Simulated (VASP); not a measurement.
# Cr (Im-3m) in VASP: further runs, part 2 of 2

VASP 6.6.1. Earlier steps stand in the parts before.

**5. Relaxation of cell and atoms, PBEsol**

This run uses another cell than the first one, of 12.42 Å³/atom, 1.113 times its volume.

Input file INCAR:

```
PREC = Accurate
ENCUT = 600
EDIFF = 1E-6
ISMEAR = 0
SIGMA = 0.1
LREAL = False
LASPH = True
NELM = 60
ALGO = Normal
ISIF = 3
LWAVE = False
LCHARG = False
GGA = PS
IBRION = 2
NSW = 80
EDIFFG = -0.05
```

Input file KPOINTS:

```
regular mesh
0
Gamma
  10 10 10
```

Input file POSCAR:

```
Cr
1.0
   -1.4588660070      1.4588660070      1.4588660070
    1.4588660070     -1.4588660070      1.4588660070
    1.4588660070      1.4588660070     -1.4588660070
Cr
1
Direct
    0.0000000000      0.0000000000      0.0000000000
```

Potentials or basis: VASP PAW PBE potentials, release 64 (Cr_pv).

The run is started by

```bash
$ cat potpaw_PBE.64/Cr_pv/POTCAR > POTCAR
$ mpirun -np 1 vasp_std > vasp.out
```

OUTCAR:

```text
PREC = Accurate
   ENCUT = 600
   EDIFF = 1E-6
   ISMEAR = 0
   LREAL = False
   LASPH = True
   NELM = 60
   ISIF = 3
   GGA = PS
   IBRION = 2
   NSW = 80
   EDIFFG = -0.05

 ion  position               nearest neighbor table
   1  0.000  0.000  0.000-

  LATTYP: Found a body centered cubic cell.
 ALAT       =     2.9177320140

  Lattice vectors:

 A1 = (  -1.4588660070,   1.4588660070,   1.4588660070)
 A2 = (   1.4588660070,  -1.4588660070,   1.4588660070)
 A3 = (   1.4588660070,   1.4588660070,  -1.4588660070)

Analysis of symmetry for initial positions (statically):
=====================================================================
 Subroutine PRICEL returns:
 Original cell was already a primitive cell.

 Routine SETGRP: Setting up the symmetry group for a
 body centered cubic supercell.

 Subroutine GETGRP returns: Found 48 space group operations
[... 9 lines left out ...]

 Routine SETGRP: Setting up the symmetry group for a
 body centered cubic supercell.

 Subroutine GETGRP returns: Found 48 space group operations
[... 11 lines left out ...]
                                     Primitive cell

  volume of cell :      12.4196

  direct lattice vectors                    reciprocal lattice vectors
[... 119 lines left out ...]
  energy-cutoff  :      600.00
  volume of cell :       12.42
 maximum number of plane-waves:       426
   NGX =  9   NGY =  9   NGZ =  9

--------------------------------------- Ionic step        1  -------------------------------------------

 number of electron      12.0000004 magnetization

 Free energy of the ion-electron system (eV)
  ---------------------------------------------------
  ext. energy  EPLUGINS =         0.00000000
  ---------------------------------------------------
  free energy    TOTEN  =       -10.12916811 eV

  energy without entropy =      -10.12447204  energy(sigma->0) =      -10.12682007

 E-fermi :   9.8374     XC(G=0): -13.4171

 val. band max:        9.7978646241   @ k =   0.1000   0.1000   0.0000
 cond. band min:       9.8867872450   @ k =  -0.3000   0.3000   0.3000
 fundamental gap:      0.0889226208
 Fermi energy:         9.8373654587

 k-point     1 :       0.0000    0.0000    0.0000
  band No.  band energies     occupation
      1     -32.8873      2.00000
      2     -32.8873      2.00000
      3     -32.8873      2.00000
      4       2.2114      2.00000
      5       8.9754      2.00000
      6       8.9754      2.00000
      7       8.9754      2.00000
      8      10.8129      0.00000
      9      10.8129      0.00000
     10      16.8212      0.00000
[... 403 lines left out ...]
--------------------------------------- Ionic step        4  -------------------------------------------

 number of electron      12.0000007 magnetization

 Free energy of the ion-electron system (eV)
  ---------------------------------------------------
  ext. energy  EPLUGINS =         0.00000000
  ---------------------------------------------------
  free energy    TOTEN  =       -10.23619995 eV

  energy without entropy =      -10.23169773  energy(sigma->0) =      -10.23394884

 E-fermi :  11.3713     XC(G=0): -14.0433

 val. band max:       11.3176831991   @ k =   0.1000   0.1000   0.0000
 cond. band min:      11.4184747716   @ k =   0.4000   0.0000   0.0000
 fundamental gap:      0.1007915725
 Fermi energy:        11.3713387093

 k-point     1 :       0.0000    0.0000    0.0000
  band No.  band energies     occupation
      1     -31.2216      2.00000
      2     -31.2216      2.00000
      3     -31.2216      2.00000
      4       3.3223      2.00000
      5      10.3591      2.00000
      6      10.3591      2.00000
      7      10.3591      2.00000
      8      12.4810      0.00000
      9      12.4810      0.00000
     10      18.4104      0.00000
[... 327 lines left out ...]
  FREE ENERGIE OF THE ION-ELECTRON SYSTEM (eV)
  ---------------------------------------------------
  free  energy   TOTEN  =       -10.2361999515 eV

  energy  without entropy=      -10.2316977331  energy(sigma->0) =      -10.23394884

 reached required accuracy - stopping structural energy minimisation
```

OSZICAR:

```text
N       E                     dE             d eps       ncg     rms          rms(c)
DAV:   1     0.797760797339E+02    0.79776E+02   -0.79879E+03   940   0.156E+03
DAV:   2    -0.107401680172E+02   -0.90516E+02   -0.88005E+02   952   0.338E+02
DAV:   3    -0.121295427881E+02   -0.13894E+01   -0.13544E+01  1016   0.497E+01
DAV:   4    -0.121403159755E+02   -0.10773E-01   -0.10729E-01  1168   0.437E+00
[... 31 lines left out ...]
DAV:   2    -0.102363777357E+02    0.43648E-02   -0.23389E-02   946   0.228E+00    0.122E-01
DAV:   3    -0.102362326012E+02    0.14513E-03   -0.44290E-04   982   0.343E-01    0.547E-02
DAV:   4    -0.102362020023E+02    0.30599E-04   -0.53702E-05   958   0.109E-01    0.779E-03
DAV:   5    -0.102362003843E+02    0.16181E-05   -0.13711E-06   616   0.205E-02    0.304E-03
DAV:   6    -0.102361999515E+02    0.43279E-06   -0.18795E-07   470   0.686E-03
   4 F= -.10236200E+02 E0= -.10233949E+02  d E =-.107032E+00
```

CONTCAR:

```text
Cr
   1.00000000000000
    -1.4074913374523412    1.4074913374523412    1.4074913374523412
     1.4074913374523412   -1.4074913374523412    1.4074913374523412
     1.4074913374523412    1.4074913374523412   -1.4074913374523412
  Cr
     1
Direct
     0.0000000000000000    1.0000000000000000    1.0000000000000000

  0.00000000E+00  0.00000000E+00  0.00000000E+00
```

Wall time 14 s (1 thread of Intel Xeon Platinum 8375C at 2.90GHz (Ice Lake), shared host); peak memory 0.13 GiB.

What came out:

- Free energy: -10.2362 eV
- Relaxed volume: 11.15 Å³/atom
- Relaxed cell: a = 2.438 Å, b = 2.438 Å, c = 2.438 Å, α = 109.47°, β = 109.47°, γ = 109.47°
- Space group after relaxing (to 0.05 Å): Im-3m (No. 229)
- Energy gained by relaxing: 107.0 meV/atom
- Ionic steps: 4
- Pressure after relaxing: -0.4 GPa
- Band gap on the k mesh: zero (band 6 reaches 13.90 eV, above the bottom of band 7 at 10.36 eV)

The path:
```csv
step,energy change (eV),largest force (eV/Å),pressure (GPa),volume (Å³)
1,0.0000,0.0000,-24.26,12.42
2,0.2410,0.0000,71.72,9.34
3,-0.1067,0.0000,-1.64,11.21
4,-0.1070,0.0000,-0.41,11.15
```

Final structure:
```cif
data_structure
_symmetry_space_group_name_H-M 'P 1'
_symmetry_Int_Tables_number 1
_cell_length_a 2.4378
_cell_length_b 2.4378
_cell_length_c 2.4378
_cell_angle_alpha 109.471
_cell_angle_beta 109.471
_cell_angle_gamma 109.471
_cell_volume 11.15
loop_
_atom_site_label
_atom_site_type_symbol
_atom_site_fract_x
_atom_site_fract_y
_atom_site_fract_z
_atom_site_occupancy
Cr1 Cr 0.00000 0.00000 0.00000 1
```

Caveat: the PAW data sets were made with another functional, which shifts forces and pressure a little; the run has no spin polarisation. Spin polarisation is off, so any magnetic state and its effect on volume and gap are missing.

**6. Single point, PBEsol**

Input file INCAR:

```
PREC = Accurate
ENCUT = 520
EDIFF = 1E-6
ISMEAR = 0
SIGMA = 0.1
LREAL = F
LASPH = T
NELM = 100
ALGO = Normal
ISIF = 2
LWAVE = F
LCHARG = F
GGA = PS
NBANDS = 12
```

Input file KPOINTS:

```
regular mesh
0
Gamma
  20 20 20
```

Input file POSCAR:

```
Cr
1.0
   -1.4072247074      1.4072247074      1.4072247074
    1.4072247074     -1.4072247074      1.4072247074
    1.4072247074      1.4072247074     -1.4072247074
Cr
1
Direct
    0.0000000000      0.0000000000      0.0000000000
```

Potentials or basis: VASP PAW PBE potentials, release 64 (Cr_pv).

The run is started by

```bash
$ cat potpaw_PBE.64/Cr_pv/POTCAR > POTCAR
$ mpirun -np 1 vasp_std > vasp.out
```

Run time: 19 s. Hardware: 1 thread of Intel Xeon Platinum 8375C at 2.90GHz (Ice Lake), shared host; peak memory 0.15 GiB.

The run converged. Its results:

```
Free energy            : -10.2455 eV
Pressure               : -0.7 GPa
Band gap on the k mesh : zero (band 6 reaches 13.93 eV, above the bottom of band 7 at 10.38 eV)
```

Levels at points of the mesh, in eV from the Fermi level:
```csv
k point,band 2,band 3,band 4,band 5,band 6,band 7,band 8,band 9,band 10,band 11
"(0.00, 0.00, 0.00)",-42.55,-42.55,-8.03,-0.97,-0.97,-0.97,1.15,1.15,7.09,22.55
"(0.50, 0.00, 0.00)",-42.87,-42.56,-4.65,-2.61,1.17,1.18,1.51,2.99,7.09,10.33
"(0.50, 0.50, 0.50)",-43.26,-43.26,-4.59,-4.59,2.58,2.58,2.58,7.09,10.88,10.88
```

Caveat: the PAW data sets were made with another functional, which shifts forces and pressure a little; the run has no spin polarisation. Spin polarisation is off, so any magnetic state and its effect on volume and gap are missing.

**7. Summary**

```tsv
task	cell	k mesh	cutoff (eV)	gap on the mesh (eV)	pressure (GPa)	relaxed volume (Å³/atom)
relaxation of cell and atoms	relaxed from a = 2.438 Å, angles 109.5°, 1 atom	20 × 20 × 20	600	none	-0.1	11.12
single point	a = 2.438 Å, angles 109.5°, 1 atom	10 × 10 × 10	520	none	-0.4	-
relaxation of cell and atoms	relaxed from a = 2.527 Å, angles 109.5°, 1 atom	10 × 10 × 10	600	none	-0.4	11.15
single point	a = 2.437 Å, angles 109.5°, 1 atom	20 × 20 × 20	520	none	-0.7	-
```

Alike in all rows: level PBEsol; potentials or basis VASP PAW PBE potentials, release 64 (Cr_pv); no spin polarisation; smearing gaussian 0.1 eV.

Caveats: the PAW data sets were made with another functional, which shifts forces and pressure a little; the run has no spin polarisation.

Total energies depend on the potentials used, so only differences within one code and one set of settings carry meaning.
